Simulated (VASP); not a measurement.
Wanted: the native input for a VASP 6.6.1 run.

| Item | Value |
| --- | --- |
| Task | single point |
| Functional | LDA |
| Potentials or basis | VASP PAW LDA potentials, release 64 (Mo_sv, S) |
| Cutoff | 500 eV |
| k mesh | 12 × 12 × 2 |
| Occupations | fermi-dirac, width 0.05 eV |
| Spin | no spin polarisation |
| Dipole correction | no |
| Further INCAR settings | ALGO = Normal; EDIFF = 1e-06; NBANDS = 20 |

The structure of MoS2 lies in POSCAR:

```
MoS2
1.0
    3.1199592553     -0.0000028286      0.0000000000
   -1.5599771780      2.7019653882      0.0000000000
    0.0000000000      0.0000000000     17.3367201291
Mo S
1 2
Direct
    0.0000000000      0.0000000000      0.0000000000
    0.3333333333      0.6666666667      0.0895686972
    0.3333333333      0.6666666667      0.9104313028
```

These files were run (other wordings do the same):

INCAR

```
SYSTEM = MoS2
PREC = Accurate
ENCUT = 500
EDIFF = 1E-6
ISMEAR = -1
SIGMA = 0.05
LREAL = .False.
LASPH = .True.
NELM = 120
ALGO = Normal
ISIF = 2
LWAVE = .False.
LCHARG = .False.
NBANDS = 20
GGA_COMPAT = .False.
```

KPOINTS

```
Automatic mesh
0
Gamma
  12 12 2
  0 0 0
```

Potentials or basis: VASP PAW LDA potentials, release 64 (Mo_sv, S).

Run with:

```console
$ cat potpaw_LDA.64/Mo_sv/POTCAR potpaw_LDA.64/S/POTCAR > POTCAR
$ mpirun -np 1 vasp_std > vasp.out
```

Results of the run:

- Largest force: 0.016 eV/Å
- Band gap on the k mesh: 1.87 eV

Caveat: there is no dipole correction, which matters where the two faces differ.

Run time: 2.2 min on 1 thread of Intel(R) Xeon(R) Processor (Emerald Rapids), on a shared host, peak memory 0.26 GiB.
